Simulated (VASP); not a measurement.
# Si (P6_3/mmc) in VASP: further runs, part 2 of 2

VASP 6.6.1. Earlier steps stand in the parts before.

## Step 3: Single point, r2SCAN (strained cell)

The input, POSCAR:

```
Si
1.0
    3.8286294563      0.0000000000      0.0000000000
   -1.9143147282      3.3156903708      0.0000000000
    0.0000000000      0.0000000000      6.4366735041
Si
4
Direct
    0.3333333333      0.6666666667      0.0009127848
    0.6666666667      0.3333333333      0.5009127848
    0.3333333333      0.6666666667      0.3730872152
    0.6666666667      0.3333333333      0.8730872152
```

The input, INCAR.step1:

```
ALGO = Normal
EDIFF = 1E-5
ENCUT = 550
GGA = PE
GGA_COMPAT = F
ISMEAR = 0
LASPH = T
LCHARG = F
LREAL = F
LWAVE = T
NBANDS = 16
NELM = 120
PREC = Accurate
SIGMA = 0.02
```

The input, INCAR.step2:

```
ALGO = Normal
EDIFF = 1E-6
ENCUT = 550
GGA_COMPAT = F
ISIF = 2
ISMEAR = 0
ISTART = 1
LASPH = T
LCHARG = F
LMIXTAU = T
LREAL = F
LWAVE = F
METAGGA = R2SCAN
NBANDS = 16
NELM = 120
PREC = Accurate
SIGMA = 0.02
```

The input, KPOINTS:

```
k-points
0
Gamma
  9 9 4
```

Potentials or basis: VASP PAW PBE potentials, release 64 (Si).

The run is started by

```sh
$ cat potpaw_PBE.64/Si/POTCAR > POTCAR
$ cp INCAR.step1 INCAR
$ mpirun -np 1 vasp_std > vasp.out
$ cp INCAR.step2 INCAR
$ mpirun -np 1 vasp_std > vasp.out
```

OUTCAR:

```text
EDIFF = 1E-6
   ENCUT = 550
   ISIF = 2
   ISMEAR = 0
   ISTART = 1
   LASPH = T
   LREAL = F
   METAGGA = R2SCAN
   NELM = 120
   PREC = Accurate

 ion  position               nearest neighbor table
   1  0.333  0.667  0.001-   4 2.36   4 2.36   4 2.36   3 2.40
   2  0.667  0.333  0.501-   3 2.36   3 2.36   3 2.36   4 2.40
   3  0.333  0.667  0.373-   2 2.36   2 2.36   2 2.36   1 2.40
   4  0.667  0.333  0.873-   1 2.36   1 2.36   1 2.36   2 2.40

  LATTYP: Found a hexagonal cell.
 ALAT       =     3.8286294563
 C/A-ratio  =     1.6811952103

  Lattice vectors:

 A1 = (   3.8286294563,   0.0000000000,   0.0000000000)
 A2 = (  -1.9143147282,   3.3156903708,   0.0000000000)
 A3 = (   0.0000000000,   0.0000000000,   6.4366735041)

Analysis of symmetry for initial positions (statically):
=====================================================================
 Subroutine PRICEL returns:
 Original cell was already a primitive cell.

 Routine SETGRP: Setting up the symmetry group for a
 hexagonal supercell.

 Subroutine GETGRP returns: Found 24 space group operations
 (whereof  6 operations were pure point group operations)
 out of a pool of 24 trial point group operations.

The static configuration has the point symmetry C_3v.
 The point group associated with its full space group is D_6h.

Analysis of symmetry for dynamics (positions and initial velocities):
=====================================================================
 Subroutine PRICEL returns:
 Original cell was already a primitive cell.

 Routine SETGRP: Setting up the symmetry group for a
 hexagonal supercell.

 Subroutine GETGRP returns: Found 24 space group operations
 (whereof  6 operations were pure point group operations)
[... 123 lines left out ...]
   EFERMI_NEDOS =   21; number of points for ismear=-14 and -15
   IALGO  =     38    algorithm
   IMIX   =      4    mixing-type and parameters
     AMIX     =   0.40;   BMIX     =  1.00
     AMIX_MAG =   1.60;   BMIX_MAG =  1.00
  volume/ion in A,a.u.               =      20.43       137.85
  Fermi-wavevector in a.u.,A,eV,Ry     =   0.950653  1.796473 12.296137  0.903741
  Thomas-Fermi vector in A             =   2.079050
   LORBIT       =      0    0 simple, 1 ext, 2 COOP (PROOUT), +10 PAW based schemes
   METAGGA = R2SCAN    functional components
   LHFCALC =     F    Hartree Fock is set to
   AEXX    =    0.0000 exact exchange contribution
   IVDW    =     0    specifies the selected vdW correction
   LEPSILON=     F    determine dielectric tensor
   LRPA    =     F    only Hartree local field effects (RPA)
 non-spin polarized calculation
 Gauss-broadening in eV      SIGMA  =   0.02
  energy-cutoff  :      550.00
  volume of cell :       81.71
 maximum number of plane-waves:      2424
 NGX is ok and might be reduce to    30

 number of electron      16.0000001 magnetization

 Free energy of the ion-electron system (eV)
  ---------------------------------------------------
  ext. energy  EPLUGINS =         0.00000000
  ---------------------------------------------------
  free energy    TOTEN  =       -35.03368642 eV

  energy without entropy =      -35.03368642  energy(sigma->0) =      -35.03368642

 E-fermi :   5.9118     XC(G=0):  -9.7724

 val. band max:        5.8314442205   @ k =   0.0000   0.0000   0.0000
 cond. band min:       6.5696431645   @ k =   0.4444   0.0000   0.0000
 fundamental gap:      0.7381989440
 Fermi energy:         5.9117776374

 k-point     1 :       0.0000    0.0000    0.0000
  band No.  band energies     occupation
      1      -6.8612      2.00000
      2      -4.5919      2.00000
      3      -1.6709      2.00000
      4       4.3168      2.00000
      5       4.3168      2.00000
      6       5.3394      2.00000
[... 433 lines left out ...]
      3      -1.4797      2.00000
      4      -1.4797      2.00000
      5       0.6747      2.00000
      6       1.8983      2.00000
[... 8 lines left out ...]
     15      12.7790      0.00000
     16      13.1731      0.00000

 [... further k-points ...]

------------------------ aborting loop because EDIFF is reached ----------------------------------------

  FORCE on cell =-STRESS in cart. coord.  units (eV):
  Direction    XX          YY          ZZ          XY          YZ          ZX
  --------------------------------------------------------------------------------------
  -------------------------------------------------------------------------------------
  Total       -0.2435386     -0.2435386     -1.7817668      0.0000000      0.0000000      0.0000000
  in kB       -4.7752879     -4.7752879    -34.9367636      0.0000000      0.0000000      0.0000000
  external PRESSURE =     -14.8291131 kB  Pullay stress =       0.0000000 kB

 VOLUME and BASIS-vectors are now :
 -----------------------------------------------------------------------------
  energy-cutoff  :      550.00
  volume of cell :       81.71
      direct lattice vectors                 reciprocal lattice vectors
     3.828629456  0.000000000  0.000000000     0.261190071  0.150798158  0.000000000
    -1.914314728  3.315690371  0.000000000     0.000000000  0.301596316  0.000000000
     0.000000000  0.000000000  6.436673504     0.000000000  0.000000000  0.155359752

 POSITION                                       TOTAL-FORCE (eV/Angst)
 -----------------------------------------------------------------------------------
     -0.00000      2.21046      0.00588         0.000000     -0.000000     -0.003293
      1.91431      1.10523      3.22421        -0.000000      0.000000     -0.003293
     -0.00000      2.21046      2.40144         0.000000     -0.000000      0.003293
      1.91431      1.10523      5.61978        -0.000000      0.000000      0.003293
 -----------------------------------------------------------------------------------
    total drift:                               -0.000000      0.000000     -0.000478

  FREE ENERGIE OF THE ION-ELECTRON SYSTEM (eV)
  ---------------------------------------------------
  free  energy   TOTEN  =       -35.0336864216 eV

  energy  without entropy=      -35.0336864216  energy(sigma->0) =      -35.03368642
```

OUTCAR.step1:

```text
EDIFF = 1E-5
   ENCUT = 550
   GGA = PE
   ISMEAR = 0
[... 688 lines left out ...]
     -0.00000      2.21046      0.00588        -0.000000     -0.000000      0.005866
      1.91431      1.10523      3.22421         0.000000      0.000000      0.005866
     -0.00000      2.21046      2.40144        -0.000000     -0.000000     -0.005866
      1.91431      1.10523      5.61978         0.000000     -0.000000     -0.005866
 -----------------------------------------------------------------------------------
    total drift:                               -0.000000      0.000000      0.000003

  FREE ENERGIE OF THE ION-ELECTRON SYSTEM (eV)
  ---------------------------------------------------
  free  energy   TOTEN  =       -21.6460320441 eV

  energy  without entropy=      -21.6460320441  energy(sigma->0) =      -21.64603204
```

OSZICAR.step1:

```text
N       E                     dE             d eps       ncg     rms          rms(c)
DAV:   1     0.281253144171E+02    0.28125E+02   -0.60726E+03  1152   0.850E+02
DAV:   2    -0.199963562901E+02   -0.48122E+02   -0.43206E+02  1616   0.123E+02
DAV:   3    -0.219700980197E+02   -0.19737E+01   -0.19606E+01  1576   0.233E+01
DAV:   4    -0.219928236561E+02   -0.22726E-01   -0.22722E-01  1456   0.322E+00
DAV:   5    -0.219932265791E+02   -0.40292E-03   -0.40291E-03  1624   0.411E-01    0.673E+00
DAV:   6    -0.217536367449E+02    0.23959E+00   -0.97922E-02  1384   0.149E+00    0.409E+00
DAV:   7    -0.216431542432E+02    0.11048E+00   -0.20835E-01  1424   0.226E+00    0.241E-01
DAV:   8    -0.216454576568E+02   -0.23034E-02   -0.15592E-02  1360   0.645E-01    0.114E-01
DAV:   9    -0.216458732169E+02   -0.41556E-03   -0.60621E-04  1520   0.144E-01    0.860E-02
DAV:  10    -0.216460253366E+02   -0.15212E-03   -0.15717E-04  1328   0.626E-02    0.157E-02
DAV:  11    -0.216460320441E+02   -0.67075E-05   -0.10478E-05  1320   0.178E-02
   1 F= -.21646032E+02 E0= -.21646032E+02  d E =-.186359E-21
```

Wall time 1.8 min (1 thread of Intel Xeon 8481C, shared host); peak memory 0.22 GiB.

Results:

```
Free energy            : -35.0337 eV
Pressure               : -1.5 GPa
Largest force          : 0.003 eV/Å
Band gap on the k mesh : 0.74 eV (least direct gap 1.50 eV)
```

Forces in eV/Å, atoms in the order of the input:
```
Si   0.000  0.000 -0.003
Si   0.000  0.000 -0.003
Si   0.000  0.000  0.003
Si   0.000  0.000  0.003
```

Stress tensor (GPa, compression positive):
```
-0.48  0.00  0.00
 0.00 -0.48  0.00
 0.00  0.00 -3.49
```

Levels at points of the mesh, in eV from the valence-band top:
| k point | band 5 | band 6 | band 7 | band 8 | band 9 | band 10 | band 11 | band 12 |
| --- | --- | --- | --- | --- | --- | --- | --- | --- |
| (0.00, 0.00, 0.00) | -1.51 | -0.49 | 0.00 | 0.00 | 1.50 | 2.23 | 2.23 | 2.25 |
| (0.00, 0.00, 0.50) | -0.92 | -0.92 | -0.92 | -0.92 | 2.23 | 2.23 | 3.23 | 3.23 |

Caveat: the cell differs from its parent crystal (strained cell); the PAW data sets were made with another functional, which shifts forces and pressure a little. A k mesh can miss the band edges.
